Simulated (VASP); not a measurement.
# Rh (I4/mmm) in VASP: single point with r2SCAN

Aim: the single point of Rh with r2SCAN.

All numbers are computed with VASP 6.6.1; they aren't measurements. Logs are shortened: lines on timing, memory, paths and dates and some standing lists are left out, and cuts for length are marked.

**1. The cell of the first run**

Symmetry: I4/mmm, No. 139, tetragonal system. The conventional cell has a = 2.689 Å, b = 2.689 Å, c = 3.822 Å, α = 90.00°, β = 90.00°, γ = 90.00°. Rh (site symmetry 4/mmm) has 12 Rh at 2.69 to 2.70 Å within 3.5 Å.

**2. Single point, r2SCAN (strain +0.0050 x Voigt [0, 1, 0, 0, 0, 0])**

The input, POSCAR:

```
Rh
1.0
    0.0000000000      1.9110577500      1.9015500000
    1.9015500000      0.0000000000      1.9015500000
    1.9015500000      1.9110577500      0.0000000000
Rh
1
Direct
    0.0000000000      0.0000000000      0.0000000000
```

The input, INCAR.step1:

```
SYSTEM = Rh
ALGO     = Normal         ! electronic algorithm
EDIFF    = 1E-5           ! SCF threshold, eV
ENCUT    = 680            ! plane-wave cutoff, eV
GGA      = PE             ! functional
GGA_COMPAT= .False.      
ISMEAR   = 0              ! smearing method
LASPH    = .True.         ! aspherical terms in the spheres
LCHARG   = .False.        ! write CHGCAR
LREAL    = .False.        ! projectors in reciprocal space
LWAVE    = .True.         ! write WAVECAR
NBANDS   = 14             ! bands
NELM     = 120            ! most SCF steps
PREC     = Accurate       ! precision mode
SIGMA    = 0.15           ! smearing width, eV
```

The input, INCAR.step2:

```
SYSTEM = Rh
ALGO     = Normal         ! electronic algorithm
EDIFF    = 1E-6           ! SCF threshold, eV
ENCUT    = 680            ! plane-wave cutoff, eV
GGA_COMPAT= .False.      
ISIF     = 2              ! what is computed and relaxed
ISMEAR   = 0              ! smearing method
ISTART   = 1            
LASPH    = .True.         ! aspherical terms in the spheres
LCHARG   = .False.        ! write CHGCAR
LMIXTAU  = .True.       
LREAL    = .False.        ! projectors in reciprocal space
LWAVE    = .False.        ! write WAVECAR
METAGGA  = R2SCAN         ! meta-GGA
NBANDS   = 14             ! bands
NELM     = 120            ! most SCF steps
PREC     = Accurate       ! precision mode
SIGMA    = 0.15           ! smearing width, eV
```

The input, KPOINTS:

```
k-points
0
Gamma
  22 22 22
  0 0 0
```

Potentials or basis: VASP PAW PBE potentials, release 64 (Rh_sv_GW).

On the command line:

```sh
$ cat potpaw_PBE.64/Rh_sv_GW/POTCAR > POTCAR
$ cp INCAR.step1 INCAR
$ mpirun -np 1 vasp_std > vasp.out
$ cp INCAR.step2 INCAR
$ mpirun -np 1 vasp_std > vasp.out
```

OUTCAR:

```text
SYSTEM = Rh
   EDIFF = 1E-6
   ENCUT = 680
   ISIF = 2
   ISMEAR = 0
   ISTART = 1
   LASPH = .True.
   LREAL = .False.
   METAGGA = R2SCAN
   NELM = 120
   PREC = Accurate

 ion  position               nearest neighbor table
   1  0.000  0.000  0.000-

  LATTYP: Found a body centered tetragonal cell.
 ALAT       =     2.6891977995
 C/A-ratio  =     1.4212846302

  Lattice vectors:

 A1 = (   0.0000000000,  -1.9110577500,   1.9015500000)
 A2 = (   0.0000000000,  -1.9110577500,  -1.9015500000)
 A3 = (   1.9015500000,   1.9110577500,   0.0000000000)

Analysis of symmetry for initial positions (statically):
=====================================================================
 Subroutine PRICEL returns:
 Original cell was already a primitive cell.

 Routine SETGRP: Setting up the symmetry group for a
 body centered tetragonal supercell.

 Subroutine GETGRP returns: Found 16 space group operations
 (whereof 16 operations were pure point group operations)
 out of a pool of 16 trial point group operations.

The static configuration has the point symmetry D_4h.

Analysis of symmetry for dynamics (positions and initial velocities):
=====================================================================
 Subroutine PRICEL returns:
 Original cell was already a primitive cell.

 Routine SETGRP: Setting up the symmetry group for a
 body centered tetragonal supercell.

 Subroutine GETGRP returns: Found 16 space group operations
 (whereof 16 operations were pure point group operations)
 out of a pool of 16 trial point group operations.

The dynamic configuration has the point symmetry D_4h.

 Subroutine INISYM returns: Found 16 space group operations
 (whereof 16 operations are pure point group operations),
 and found     1 'primitive' translations

----------------------------------------------------------------------------------------

                                     Primitive cell

  volume of cell :      13.8204

  direct lattice vectors                    reciprocal lattice vectors
     0.000000000  1.911057750  1.901550000    -0.262943388  0.261635212  0.262943388
     1.901550000  0.000000000  1.901550000     0.262943388 -0.261635212  0.262943388
     1.901550000  1.911057750  0.000000000     0.262943388  0.261635212 -0.262943388

  length of vectors
     2.695929177  2.689197800  2.695929177     0.454677287  0.454677287  0.454677287

[... 85 lines left out ...]
   ISYM   =      2    0-nonsym 1-usesym 2-fastsym
   POTIM  = 0.5000    time-step for ionic-motion
   TEBEG  =    0.0;   TEEND  =   0.0 temperature during run
   PSTRESS=    0.0 pullay stress
   NELECT =      17.0000    total number of electrons
   NUPDOWN=      -1.0000    fix difference up-down
   EMIN   =  10.00;   EMAX   =-10.00  energy-range for DOS
   EFERMI =   0.00;   METHOD = LEGACY
   ISMEAR =     0;   SIGMA  =   0.15  broadening in eV -4-tet -1-fermi 0-gaus
   EFERMI_NEDOS =   21; number of points for ismear=-14 and -15
   IALGO  =     38    algorithm
   IMIX   =      4    mixing-type and parameters
     AMIX     =   0.40;   BMIX     =  1.00
     AMIX_MAG =   1.60;   BMIX_MAG =  1.00
  volume/ion in A,a.u.               =      13.82        93.26
  Fermi-wavevector in a.u.,A,eV,Ry     =   1.754088  3.314746 41.862740  3.076825
  Thomas-Fermi vector in A             =   2.824097
   LORBIT       =      0    0 simple, 1 ext, 2 COOP (PROOUT), +10 PAW based schemes
   METAGGA = R2SCAN    functional components
   LHFCALC =     F    Hartree Fock is set to
   AEXX    =    0.0000 exact exchange contribution
   IVDW    =     0    specifies the selected vdW correction
   LEPSILON=     F    determine dielectric tensor
   LRPA    =     F    only Hartree local field effects (RPA)
 non-spin polarized calculation
 Gauss-broadening in eV      SIGMA  =   0.15
  energy-cutoff  :      680.00
  volume of cell :       13.82
 maximum number of plane-waves:       568
   NGX = 11   NGY = 11   NGZ = 11

 number of electron      17.0000000 magnetization

 Free energy of the ion-electron system (eV)
  ---------------------------------------------------
  ext. energy  EPLUGINS =         0.00000000
  ---------------------------------------------------
  free energy    TOTEN  =       -23.29268093 eV

  energy without entropy =      -23.27802539  energy(sigma->0) =      -23.28535316

 E-fermi :  10.5885     XC(G=0): -15.2344

 val. band max:       10.5880624504   @ k =   0.3636   0.0000  -0.0000
 cond. band min:      10.5887119502   @ k =   0.3636   0.3636   0.0000
 fundamental gap:      0.0006494999
 Fermi energy:        10.5885285097

 k-point     1 :       0.0000    0.0000    0.0000
  band No.  band energies     occupation
      1     -70.5594      2.00000
      2     -37.1965      2.00000
      3     -37.1936      2.00000
      4     -37.1936      2.00000
      5       2.4845      2.00000
      6       7.4197      2.00000
      7       7.4750      2.00000
      8       7.4750      2.00000
      9       9.4992      2.00000
     10       9.5653      2.00000
     11      27.0699      0.00000
     12      32.5860      0.00000
     13      32.7414      0.00000
     14      32.7414      0.00000
[... 377 lines left out ...]
      1     -70.4393      2.00000
      2     -37.9495      2.00000
      3     -37.3115      2.00000
      4     -37.3012      2.00000
      5       4.3940      2.00000
      6       7.3087      2.00000
      7       7.3963      2.00000
      8      10.3932      1.93453
      9      11.0899      0.00000
     10      12.2046      0.00000
     11      19.8235      0.00000
     12      26.8269      0.00000
     13      32.2566      0.00000
     14      32.6749      0.00000

 [... further k-points ...]

------------------------ aborting loop because EDIFF is reached ----------------------------------------

  FORCE on cell =-STRESS in cart. coord.  units (eV):
  Direction    XX          YY          ZZ          XY          YZ          ZX
  --------------------------------------------------------------------------------------
  -------------------------------------------------------------------------------------
  Total       -0.1324115     -0.2362841     -0.1324115      0.0000000     -0.0000000      0.0000000
  in kB      -15.3502993    -27.3921297    -15.3502993      0.0000000     -0.0000000      0.0000000
  external PRESSURE =     -19.3642428 kB  Pullay stress =       0.0000000 kB

 VOLUME and BASIS-vectors are now :
 -----------------------------------------------------------------------------
  energy-cutoff  :      680.00
  volume of cell :       13.82
      direct lattice vectors                 reciprocal lattice vectors
     0.000000000  1.911057750  1.901550000    -0.262943388  0.261635212  0.262943388
     1.901550000  0.000000000  1.901550000     0.262943388 -0.261635212  0.262943388
     1.901550000  1.911057750  0.000000000     0.262943388  0.261635212 -0.262943388

 POSITION                                       TOTAL-FORCE (eV/Angst)
 -----------------------------------------------------------------------------------
      0.00000      0.00000      0.00000         0.000000      0.000000      0.000000
 -----------------------------------------------------------------------------------
    total drift:                                0.000000      0.000000     -0.000000

  FREE ENERGIE OF THE ION-ELECTRON SYSTEM (eV)
  ---------------------------------------------------
  free  energy   TOTEN  =       -23.2926809288 eV

  energy  without entropy=      -23.2780253883  energy(sigma->0) =      -23.28535316
```

OUTCAR.step1:

```text
SYSTEM = Rh
   EDIFF = 1E-5
   ENCUT = 680
   GGA = PE
   ISMEAR = 0
   LASPH = .True.
[... 626 lines left out ...]
 -----------------------------------------------------------------------------------
      0.00000      0.00000      0.00000         0.000000      0.000000      0.000000
 -----------------------------------------------------------------------------------
    total drift:                                0.000000      0.000000     -0.000000

  FREE ENERGIE OF THE ION-ELECTRON SYSTEM (eV)
  ---------------------------------------------------
  free  energy   TOTEN  =        -6.4151001500 eV

  energy  without entropy=       -6.3999119373  energy(sigma->0) =       -6.40750604
```

OSZICAR.step1:

```text
N       E                     dE             d eps       ncg     rms          rms(c)
DAV:   1     0.303643568116E+03    0.30364E+03   -0.11386E+04 23610   0.180E+03
DAV:   2     0.999936804057E+01   -0.29364E+03   -0.26785E+03 23430   0.691E+02
DAV:   3    -0.705202925580E+01   -0.17051E+02   -0.16269E+02 33694   0.167E+02
DAV:   4    -0.746506345571E+01   -0.41303E+00   -0.41249E+00 26262   0.291E+01
DAV:   5    -0.749351831033E+01   -0.28455E-01   -0.28453E-01 39244   0.724E+00    0.565E+01
DAV:   6    -0.645075742675E+01    0.10428E+01   -0.21692E+00 36270   0.341E+01    0.237E+01
DAV:   7    -0.641886802231E+01    0.31889E-01   -0.66022E-02 38152   0.356E+00    0.809E+00
DAV:   8    -0.641511971589E+01    0.37483E-02   -0.12004E-02 29640   0.299E+00    0.210E-01
DAV:   9    -0.641510877974E+01    0.10936E-04   -0.28129E-04 37238   0.357E-01    0.109E-01
DAV:  10    -0.641510015004E+01    0.86297E-05   -0.13144E-05 19288   0.598E-02
   1 F= -.64151002E+01 E0= -.64075060E+01  d E =-.151882E-01
```

It took 8.4 min on 1 thread of Intel Xeon Platinum 8259CL at 2.50GHz (Skylake/Cascade Lake), shared host; peak memory 0.42 GiB.

What came out:

```
Free energy            : -23.2927 eV
Pressure               : -1.9 GPa
Band gap on the k mesh : zero (an odd number of electrons rules out a gap without spin polarisation)
```

Stress tensor (GPa, compression positive):
```
-1.54  0.00  0.00
 0.00 -2.74  0.00
 0.00  0.00 -1.54
```

Caveat: the cell differs from its parent crystal (strain +0.0050 x Voigt [0, 1, 0, 0, 0, 0]); the PAW data sets were made with another functional, which shifts forces and pressure a little.
